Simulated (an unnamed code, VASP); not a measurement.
AgBr in VASP and in the unnamed code

INCAR

```
ALGO     = Normal         # electronic algorithm
EDIFF    = 1E-8           # SCF threshold, eV
ENCUT    = 400            # plane-wave cutoff, eV
GGA_COMPAT= F            
ISIF     = 2              # what is computed and relaxed
ISMEAR   = -1             # smearing method
LASPH    = T              # aspherical terms in the spheres
LCHARG   = F              # write CHGCAR
LEFG     = T            
LREAL    = F              # projectors in reciprocal space
LWAVE    = F              # write WAVECAR
NBANDS   = 16             # bands
NELM     = 120            # most SCF steps
PREC     = Accurate       # precision mode
SIGMA    = 0.03           # smearing width, eV
```

The input KPOINTS:

```
k-points
0
Gamma
  7 7 7
```

The input POSCAR:

```
AgBr
1.0
    0.0000000000      2.8860500000      2.9149105000
    2.8860500000      0.0000000000      2.9149105000
    2.8860500000      2.8860500000      0.0000000000
Ag Br
1 1
Direct
    0.5000000000      0.5000000000      0.5000000000
    0.0000000000      0.0000000000      0.0000000000
```

Input for the unnamed code:

```yaml
crystal:
  lattice:
    - [0.0, 2.88605, 2.9149105]
    - [2.88605, 0.0, 2.9149105]
    - [2.88605, 2.88605, 0.0]
  atoms:
    - { symbol: Ag, position: [0.5, 0.5, 0.5] }
    - { symbol: Br, position: [0.0, 0.0, 0.0] }
kpoints:
  mp_grid: { grid: [7, 7, 7] }
scf:
  occupations: { method: fermi_dirac, width: 0.03 }
hamiltonian:
  xc: lda
  pseudopotentials: { kind: paw }
output:
  forces: true
  stress: true
  eigenvalues: true
  efg: { contact_densities: true }
```

Change from the starting cell: zz strain of +1 %, PAW files.

Alike in both runs: task electric field gradients; functional LDA; k mesh 7 × 7 × 7; occupations fermi-dirac, width 0.03 eV; no spin polarisation.

```csv
,VASP,unnamed code
version,VASP 6.6.1,unnamed code
potentials or method,"VASP PAW LDA potentials, release 64 (Ag, Br)","PAW with the unnamed code's default frozen-core files, scalar-relativistic"
plane-wave cutoff (eV),400,420
valence electrons in the cell,18,26
```

The unnamed code gave:

```
pressure (GPa)                                                : -5.2
traceless stress, the component that is largest in VASP (GPa) : -0.07
size of Vzz on the site where it differs most (V/Å²)          : 4.1
```

**Question.** What did VASP give for the same quantities?

**Answer.** Pressure (GPa): -5.3; traceless stress, the component that is largest in VASP (GPa): -0.08; size of Vzz on the site where it differs most (V/Å²): 5.5.

LDA's correlation is that of Perdew and Zunger in VASP and of Perdew and Wang (1992) in the unnamed code. VASP's potentials hold 18 valence electrons a cell and the unnamed code's 26, so a difference there can come from the potentials and not from the codes.

Time and hardware:

- unnamed code: 2.6 s of wall time on 1 thread of an Arm Neoverse V2, started by `dft run input.yaml --threads 1 --pin off --max-ram 3072MiB --backend cpu --events-out ev --progress --plain --runs-dir out`.

Each run was timed once on a host shared with other jobs, which can slow it. A time includes anything else that the run computed. The unnamed code was a development build.
